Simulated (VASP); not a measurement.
# Y4Si8Ru7 (a cell with a defect) in VASP: single point with PBEsol

Aim: the single point of Y4Si8Ru7 (a cell with a defect) with PBEsol.

All numbers are computed with VASP 6.6.1; they aren't measurements. Logs are shortened: lines on timing, memory, paths and dates and some standing lists are left out, and cuts for length are marked.

### Step 1. The cell of the first run

The cell holds a defect, 19 atoms: a = 8.252 Å, b = 8.252 Å, c = 5.561 Å, α = 68.23°, β = 68.23°, γ = 90.00°.

### Step 2. Single point, PBEsol

Contents of INCAR:

```
  PREC = Accurate
  ENCUT = 520
  EDIFF = 1E-6
  ISMEAR = 0
  SIGMA = 0.1
  LREAL = Auto
  LASPH = T
  NELM = 100
  ALGO = Normal
  ISIF = 2
  LWAVE = F
  LCHARG = F
  GGA = PS
  NBANDS = 102
```

Contents of KPOINTS:

```
Automatic mesh
0
Gamma
  2 2 3
```

Contents of POSCAR:

```
Y4Si8Ru7
1.0
    0.0000000000      8.2516740000      0.0000004400
    8.2516740000      0.0000000000      0.0000004400
    2.0629187500      2.0629187500     -4.7342827800
Y Ru Si
4 7 8
Direct
    0.0006925455     -0.0010342556      0.0007844905
    0.0002523729      0.4990368620      0.0012494437
    0.4999961314      0.0001945154      0.0000959427
    0.5008861353      0.4990642020      0.0007028393
    0.1286179149      0.3711330700      0.5008214190
    0.3729047268      0.6231363768      0.5120360466
    0.1246787306      0.8713215331      0.5119686658
    0.8767282960      0.1269582494      0.4892611087
    0.6285473190      0.3751839409      0.4893267997
    0.8727629351      0.6269846845      0.5008208783
    0.5004713884      0.9992406079      0.5002835213
    0.1971403238      0.1772124886      0.2747618225
    0.3226409321      0.3027570879      0.7266879557
    0.1802215117      0.6786200185      0.2830537254
    0.2771255413      0.7756085158      0.8021883440
    0.7241817111      0.2226602016      0.1992524444
    0.8211293821      0.3195249804      0.7184383908
    0.6788195863      0.6955795795      0.2747995135
    0.8043172083      0.8210282418      0.7266561536
```

Potentials or basis: VASP PAW PBE potentials, release 64 (Y_sv, Ru_pv, Si).

Launch:

```sh
$ cat potpaw_PBE.64/Y_sv/POTCAR potpaw_PBE.64/Ru_pv/POTCAR potpaw_PBE.64/Si/POTCAR > POTCAR
$ mpirun -np 1 vasp_std > vasp.out
```

OUTCAR:

```text
PREC = Accurate
   ENCUT = 520
   EDIFF = 1E-6
   ISMEAR = 0
   LREAL = Auto
   LASPH = T
   NELM = 100
   ISIF = 2
   GGA = PS

 ion  position               nearest neighbor table
   1  0.001  0.999  0.001-  15 3.08  16 3.08   7 3.10   8 3.10  10 3.12   5 3.12  18 3.13  13 3.13
                             7 3.19   8 3.19  14 3.21  17 3.21  19 3.26  12 3.26  19 3.44  12 3.44
   2  0.000  0.499  0.001-  16 2.81  15 2.81   9 3.10   8 3.10   7 3.10   6 3.10  10 3.15  10 3.16
                             5 3.16   5 3.16  17 3.21  14 3.21  18 3.29  19 3.29  12 3.29  13 3.29
   3  0.500  0.000  0.000-  11 2.78  11 2.78  13 3.09  12 3.09  19 3.10  18 3.11   9 3.16   7 3.17
                             8 3.17   6 3.18  17 3.21  14 3.21  15 3.32  16 3.32   4 4.12   1 4.12
   4  0.501  0.499  0.001-  16 3.08  15 3.08   9 3.10   6 3.10  10 3.12   5 3.13  19 3.13  12 3.13
                             9 3.19   6 3.19  17 3.21  14 3.21  18 3.26  13 3.26  18 3.44  13 3.44
   5  0.129  0.371  0.501-  17 2.33  14 2.33  13 2.33  12 2.33   8 2.93   6 2.93  10 2.99   1 3.12
                             4 3.13   2 3.16   2 3.16
   6  0.373  0.623  0.512-  15 2.32  18 2.33  14 2.33  13 2.42   7 2.90   5 2.93   9 2.94   4 3.10
                             2 3.10   3 3.18   4 3.19  11 3.25
   7  0.125  0.871  0.512-  15 2.32  12 2.33  14 2.33  19 2.42   6 2.90  10 2.93   8 2.94   1 3.10
                             2 3.10   3 3.17   1 3.19  11 3.25
   8  0.877  0.127  0.489-  16 2.32  19 2.33  17 2.33  12 2.42   9 2.90   5 2.93   7 2.94   2 3.10
                             1 3.10   3 3.17   1 3.19  11 3.25
   9  0.629  0.375  0.489-  16 2.32  13 2.33  17 2.33  18 2.42   8 2.90  10 2.93   6 2.94   2 3.10
[... 15 lines left out ...]
  17  0.821  0.320  0.718-  16 2.29  10 2.33   5 2.33   9 2.33   8 2.33   3 3.21   4 3.21   1 3.21
                             2 3.21   2 3.40
  18  0.679  0.696  0.275-   6 2.33  10 2.33   9 2.42  19 2.60   3 3.11   1 3.13   4 3.26   2 3.29
                             4 3.44
  19  0.804  0.821  0.727-   8 2.33  10 2.33   7 2.42  18 2.60   3 3.10   4 3.13   1 3.26   2 3.29
                             1 3.44

  LATTYP: Found a base centered monoclinic cell.
 ALAT       =    11.1219964070
 B/A-ratio  =     1.0492387208
 C/A-ratio  =     0.4999999997
 COS(beta)  =    -0.4495490530

  Lattice vectors:

 A1 = (  -2.0629187500,   6.1887552500,   4.7342832200)
 A2 = (   6.1887552500,  -2.0629187500,   4.7342832200)
 A3 = (   2.0629187500,   2.0629187500,  -4.7342827800)

Analysis of symmetry for initial positions (statically):
=====================================================================
 Subroutine PRICEL returns:
 Original cell was already a primitive cell.

 Routine SETGRP: Setting up the symmetry group for a
 base centered monoclinic supercell.

 Subroutine GETGRP returns: Found  1 space group operations
 (whereof  1 operations were pure point group operations)
 out of a pool of  4 trial point group operations.

The static configuration has the point symmetry C_1 .

Analysis of symmetry for dynamics (positions and initial velocities):
=====================================================================
 Subroutine PRICEL returns:
 Original cell was already a primitive cell.

 Routine SETGRP: Setting up the symmetry group for a
 base centered monoclinic supercell.

 Subroutine GETGRP returns: Found  1 space group operations
 (whereof  1 operations were pure point group operations)
 out of a pool of  4 trial point group operations.

The dynamic configuration has the point symmetry C_1 .

 Subroutine INISYM returns: Found  1 space group operations
 (whereof  1 operations are pure point group operations),
 and found     1 'primitive' translations

----------------------------------------------------------------------------------------

                                     Primitive cell

  volume of cell :     322.3579

  direct lattice vectors                    reciprocal lattice vectors
     0.000000000  8.251674000  0.000000440    -0.000000003  0.121187528  0.052806313
     8.251674000  0.000000000  0.000000440     0.121187528 -0.000000003  0.052806313
     2.062918750  2.062918750 -4.734282780     0.000000011  0.000000011 -0.211225227

  length of vectors
     8.251674000  8.251674000  5.560998200     0.132192752  0.132192752  0.211225227

  position of ions in fractional coordinates (direct lattice)
     0.000692546  0.998965744  0.000784491
     0.000252373  0.499036862  0.001249444
     0.499996131  0.000194515  0.000095943
     0.500886135  0.499064202  0.000702839
     0.128617915  0.371133070  0.500821419
     0.372904727  0.623136377  0.512036047
[... 11 lines left out ...]
     0.678819586  0.695579579  0.274799513
     0.804317208  0.821028242  0.726656154

  ion indices of the primitive-cell ions
   primitive index   ion index
                 1           1
                 2           2
                 3           3
                 4           4
                 5           5
                 6           6
[... 11 lines left out ...]
                18          18
                19          19

----------------------------------------------------------------------------------------

 KPOINTS: Automatic mesh

Automatic generation of k-mesh.
 Grid dimensions read from file:
 generate k-points for:    2    2    3

 Generating k-lattice:

  Cartesian coordinates                     Fractional coordinates (reciprocal lattice)
    -0.000000001  0.060593764  0.026403157     0.500000000  0.000000000  0.000000000
     0.060593764 -0.000000001  0.026403157     0.000000000  0.500000000  0.000000000
     0.000000004  0.000000004 -0.070408409    -0.000000000 -0.000000000  0.333333333

  Length of vectors
     0.066096376  0.066096376  0.070408409

  Shift w.r.t. Gamma in fractional coordinates (k-lattice)
     0.000000000  0.000000000  0.000000000

 Subroutine IBZKPT returns following result:
 ===========================================

 Found      8 irreducible k-points:

 Following reciprocal coordinates:
            Coordinates               Weight
  0.000000  0.000000  0.000000      1.000000
  0.500000  0.000000  0.000000      1.000000
  0.000000  0.500000  0.000000      1.000000
  0.500000  0.500000  0.000000      1.000000
 -0.000000 -0.000000  0.333333      2.000000
  0.500000 -0.000000  0.333333      2.000000
  0.000000  0.500000 -0.333333      2.000000
  0.500000  0.500000  0.333333      2.000000
   k-points           NKPTS =      8   k-points in BZ     NKDIM =      8   number of bands    NBANDS=    102
   number of dos      NEDOS =    301   number of ions     NIONS =     19
   total plane-waves  NPLWV = 172032
   dimension x,y,z NGX =    64 NGY =   64 NGZ =   42
   dimension x,y,z NGXF=   128 NGYF=  128 NGZF=   84
   ions per type =               4   7   8
   NGX,Y,Z   is equivalent  to a cutoff of  12.89, 12.89, 12.56 a.u.
   NGXF,Y,Z  is equivalent  to a cutoff of  25.79, 25.79, 25.11 a.u.
 SYSTEM =  unknown system
   PREC   = accura    normal or accurate (medium, high low for compatibility)
   ISTART =      0    job   : 0-new  1-cont  2-samecut
   ICHARG =      2    charge: 1-file 2-atom 10-const
   ISPIN  =      1    spin polarized calculation?
   LNONCOLLINEAR =      F non collinear calculations
   LSORBIT =      F    spin-orbit coupling
   LASPH  =      T    aspherical Exc in radial PAW
   ENCUT  =  520.0 eV  38.22 Ry    6.18 a.u.  15.34 15.34 10.34*2*pi/ulx,y,z
   NELM   =    100;   NELMIN=  2; NELMDL= -5     # of ELM steps
   EDIFF  = 0.1E-05   stopping-criterion for ELM
   LREAL  =      T    real-space projection
   EDIFFG = 0.1E-04   stopping-criterion for IOM
   NSW    =      0    number of steps for IOM
   IBRION =     -1    ionic relax: 0-MD 1-quasi-New 2-CG
   NFREE  =      0    steps in history (QN), initial steepest desc. (CG)
   ISIF   =      2    stress and relaxation
   ISYM   =      2    0-nonsym 1-usesym 2-fastsym
   POTIM  = 0.5000    time-step for ionic-motion
   TEBEG  =    0.0;   TEEND  =   0.0 temperature during run
   PSTRESS=    0.0 pullay stress
   NELECT =     174.0000    total number of electrons
   NUPDOWN=      -1.0000    fix difference up-down
   EMIN   =  10.00;   EMAX   =-10.00  energy-range for DOS
   EFERMI =   0.00;   METHOD = LEGACY
   ISMEAR =     0;   SIGMA  =   0.10  broadening in eV -4-tet -1-fermi 0-gaus
   EFERMI_NEDOS =   21; number of points for ismear=-14 and -15
   IALGO  =     38    algorithm
   IMIX   =      4    mixing-type and parameters
     AMIX     =   0.40;   BMIX     =  1.00
     AMIX_MAG =   1.60;   BMIX_MAG =  1.00
  volume/ion in A,a.u.               =      16.97       114.49
  Fermi-wavevector in a.u.,A,eV,Ry     =   1.332944  2.518898 24.174000  1.776739
  Thomas-Fermi vector in A             =   2.461840
   LORBIT       =      0    0 simple, 1 ext, 2 COOP (PROOUT), +10 PAW based schemes
   GGA     = PS    functional components
   LHFCALC =     F    Hartree Fock is set to
   AEXX    =    0.0000 exact exchange contribution
   IVDW    =     0    specifies the selected vdW correction
   LEPSILON=     F    determine dielectric tensor
   LRPA    =     F    only Hartree local field effects (RPA)
 non-spin polarized calculation
 Gauss-broadening in eV      SIGMA  =   0.10
  energy-cutoff  :      520.00
  volume of cell :      322.36
 maximum number of plane-waves:      8694
 NGX is ok and might be reduce to    64

 number of electron     174.0000002 magnetization

 Free energy of the ion-electron system (eV)
  ---------------------------------------------------
  ext. energy  EPLUGINS =         0.00000000
  ---------------------------------------------------
  free energy    TOTEN  =      -157.52398637 eV

  energy without entropy =     -157.46995896  energy(sigma->0) =     -157.49697267

 E-fermi :   8.0864     XC(G=0): -11.6986

 val. band max:        8.0657135722   @ k =   0.0000   0.5000  -0.3333
 cond. band min:       8.1303018344   @ k =   0.5000   0.0000   0.0000
 fundamental gap:      0.0645882622
 Fermi energy:         8.0863616615

 k-point     1 :       0.0000    0.0000    0.0000
  band No.  band energies     occupation
      1     -34.4215      2.00000
      2     -34.3296      2.00000
      3     -34.3047      2.00000
      4     -34.2986      2.00000
      5     -34.2817      2.00000
      6     -34.2630      2.00000
[... 805 lines left out ...]
     98      10.4269      0.00000
     99      10.4428      0.00000
 [bands above 99 left out]

------------------------ aborting loop because EDIFF is reached ----------------------------------------

  FORCE on cell =-STRESS in cart. coord.  units (eV):
  Direction    XX          YY          ZZ          XY          YZ          ZX
  --------------------------------------------------------------------------------------
  -------------------------------------------------------------------------------------
  Total       -2.7968053     -2.7955188     10.3228855      0.0096051      3.7259457      3.7265076
  in kB      -13.9006297    -13.8942354     51.3066140      0.0477393     18.5186264     18.5214190
  external PRESSURE =       7.8372496 kB  Pullay stress =       0.0000000 kB

 VOLUME and BASIS-vectors are now :
 -----------------------------------------------------------------------------
  energy-cutoff  :      520.00
  volume of cell :      322.36
      direct lattice vectors                 reciprocal lattice vectors
     0.000000000  8.251674000  0.000000440    -0.000000003  0.121187528  0.052806313
     8.251674000  0.000000000  0.000000440     0.121187528 -0.000000003  0.052806313
     2.062918750  2.062918750 -4.734282780     0.000000011  0.000000011 -0.211225227

 POSITION                                       TOTAL-FORCE (eV/Angst)
 -----------------------------------------------------------------------------------
      8.24476      0.00733     -0.00371         0.008451     -0.002698      0.003268
      4.12047      0.00466     -0.00592         0.010393      0.024508      0.023465
      0.00180      4.12600     -0.00045        -0.055426      0.042351     -0.010474
      4.11957      4.13460     -0.00333         0.003894     -0.012202     -0.000939
      4.09562      2.09447     -2.37103         0.004044     -0.001262      0.000661
      6.19821      4.13338     -2.42412        -0.023671      0.003393      0.008758
[... 11 lines left out ...]
      6.30658      6.16829     -1.30098         0.021846     -0.019335      0.028115
      8.27389      8.13600     -3.44019         0.012384     -0.016339     -0.029593
 -----------------------------------------------------------------------------------
    total drift:                                0.002800     -0.004032      0.001248

  FREE ENERGIE OF THE ION-ELECTRON SYSTEM (eV)
  ---------------------------------------------------
  free  energy   TOTEN  =      -157.5239863747 eV

  energy  without entropy=     -157.4699589566  energy(sigma->0) =     -157.49697267
```

It took 9.5 min on 1 thread of Oxide Virtual Turin-like, shared host; peak memory 0.49 GiB.

What came out:

* Free energy: -157.5240 eV
* Pressure: 0.8 GPa
* Largest force: 0.071 eV/Å
* Band gap on the k mesh: zero (bands 87 and 88 overlap by 0.46 eV)

Forces on the atoms (eV/Å):
```
Y    0.008 -0.003  0.003
Y    0.010  0.025  0.023
Y   -0.055  0.042 -0.010
Y    0.004 -0.012 -0.001
Ru   0.004 -0.001  0.001
Ru  -0.024  0.003  0.009
Ru   0.007 -0.024  0.000
Ru  -0.012  0.026 -0.013
Ru   0.027 -0.016 -0.006
Ru   0.006 -0.003  0.002
Ru   0.012 -0.011  0.002
Si   0.003  0.007  0.021
Si   0.001 -0.009 -0.023
Si   0.022  0.027  0.016
Si   0.007  0.020 -0.011
Si  -0.031 -0.019  0.002
Si  -0.025 -0.017 -0.013
Si   0.022 -0.019  0.028
Si   0.012 -0.016 -0.030
```

Stress tensor (GPa, compression positive):
```
-1.39  0.00  1.85
 0.00 -1.39  1.85
 1.85  1.85  5.13
```

Levels at points of the mesh, in eV from the Fermi level:
```tsv
k point	band 83	band 84	band 85	band 86	band 87	band 88	band 89	band 90	band 91	band 92
(0.00, 0.00, 0.00)	-0.82	-0.66	-0.53	-0.46	-0.42	-0.34	-0.25	0.62	0.91	0.94
(0.50, 0.00, 0.00)	-0.74	-0.59	-0.46	-0.38	-0.21	-0.04	0.04	0.50	0.57	0.71
(0.00, 0.50, 0.00)	-0.74	-0.59	-0.46	-0.38	-0.21	-0.04	0.04	0.50	0.57	0.71
(0.50, 0.50, 0.00)	-0.69	-0.64	-0.60	-0.49	-0.37	-0.14	-0.07	0.17	0.43	0.81
```

Caveat: the k points lie up to 0.44 Å⁻¹ apart; the PAW data sets were made with another functional, which shifts forces and pressure a little.

The gap in the log of VASP goes by the Fermi energy; the results here count the filled bands.